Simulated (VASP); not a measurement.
Set up this calculation in VASP 6.6.1, as the native input.

* Task: single point
* Functional: PBE
* Potentials or basis: VASP PAW PBE potentials, release 64 (Zr_sv, B)
* Cutoff: 420 eV
* k mesh: 3 × 3 × 3
* Occupations: gaussian, width 0.1 eV
* Spin: no spin polarisation
* Dipole correction: no
* Further INCAR settings: ALGO = Normal; EDIFF = 1e-06; NBANDS = 67

The structure of Zr7B8 (a cell with a defect) lies in POSCAR:

```
Zr7B8
1.0
    0.0000000000      4.6910940000      4.6910940000
    4.6910940000      0.0000000000      4.6910940000
    4.6910940000      4.6910940000      0.0000000000
Zr B
7 8
Direct
    0.0162695525      0.0164309221      0.0139607094
   -0.4853052401      0.0327598424      1.0150460639
    0.0325387852      0.5148222355      0.0150520326
    0.0162398153      0.5137730133      0.5167812668
    0.5135372474      0.0164919953      0.5167181685
    0.5370281431      0.5371756567      0.0376105233
    0.5145336035      0.5149561062      0.5329717332
    0.0839428926      0.0842922781      0.3211402287
    0.2623850641      0.2625547474      0.7626950131
    0.2516743429      0.7888818685      0.2889238630
    0.0837872786      0.8209023311      0.5841656552
    0.7885677627      0.2519639342      0.2890109429
    0.8206391729      0.0840851835      0.5842454873
    0.7673186681      0.7674032965      0.2678379500
    0.7885235299      0.7887778416      0.7521857375
```

These files were run (other wordings do the same):

INCAR

```
SYSTEM = Zr7B8
  PREC = Accurate
  ENCUT = 420
  EDIFF = 1E-6
  ISMEAR = 0
  SIGMA = 0.1
  LREAL = .FALSE.
  LASPH = .TRUE.
  NELM = 120
  ALGO = Normal
  ISIF = 2
  LWAVE = .FALSE.
  LCHARG = .FALSE.
  GGA = PE
  NBANDS = 67
  GGA_COMPAT = .FALSE.
```

KPOINTS

```
Automatic mesh
0
G
  3 3 3
  0 0 0
```

Potentials or basis: VASP PAW PBE potentials, release 64 (Zr_sv, B).

Launch:

```console
$ cat potpaw_PBE.64/Zr_sv/POTCAR potpaw_PBE.64/B/POTCAR > POTCAR
$ mpirun -np 1 vasp_std > vasp.out
```

It gave:

* Pressure: 9.9 GPa
* Largest force: 0.022 eV/Å
* Band gap on the k mesh: zero (bands 54 and 55 overlap by 0.83 eV)

Caveat: the k points lie up to 0.39 Å⁻¹ apart, too coarse for converged energies and pressures of a metal.

Run time: 9.1 min on 1 thread of Intel Xeon 8259CL, on a shared host, peak memory 0.37 GiB.
